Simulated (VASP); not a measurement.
A run of VASP 6.6.1 is set up as follows.

File INCAR:

```
PREC = Accurate ; ENCUT = 600
EDIFF = 1E-6 ; ISMEAR = 0
SIGMA = 0.05 ; LREAL = False
LASPH = True ; NELM = 120
ALGO = Normal ; ISIF = 2
LWAVE = False ; LCHARG = False
GGA = CA ; NBANDS = 21
GGA_COMPAT = False
```

Contents of KPOINTS:

```
Automatic mesh
0
Gamma
  8 8 6
```

File POSCAR:

```
AlGaN2
1.0
    3.1152864669      0.0000000000      0.0000000000
    0.0000000000      3.1152864669      0.0000000000
    0.0000000000      0.0000000000      4.3843302008
Al Ga N
1 1 2
Direct
    0.5158556879      0.5022535988      0.4782105229
    0.0515683459     -0.0327489457      0.0147364620
    0.3726009653      0.0409836634      0.7215720864
    0.0599750009      0.4895116836      0.2854809287
```

Potentials or basis: VASP PAW LDA potentials, release 64 (Al, Ga_d, N).

The run is started by

```console
$ cat potpaw_LDA.64/Al/POTCAR potpaw_LDA.64/Ga_d/POTCAR potpaw_LDA.64/N/POTCAR > POTCAR
$ mpirun -np 1 vasp_std > vasp.out
```

Predict the band gap on the k mesh.

1.51 eV, indirect (least direct gap 1.65 eV).

Predict the largest force.

7.395 eV/Å.

Stress tensor (GPa, compression positive):
```
26.58  5.33  2.20
 5.33  1.25 -9.11
 2.20 -9.11 33.13
```

Caveat: the cell differs from its parent crystal (atoms moved at random); forces of over 1 eV/Å act on the atoms, so gaps and moduli don't describe the material at rest. A k mesh can miss the band edges.

Cost: the LDA single point behind this (4 atoms in its input) took 2.7 min on one MPI rank of Intel Xeon 6975P-C. The host was shared with other jobs, which can slow a run.
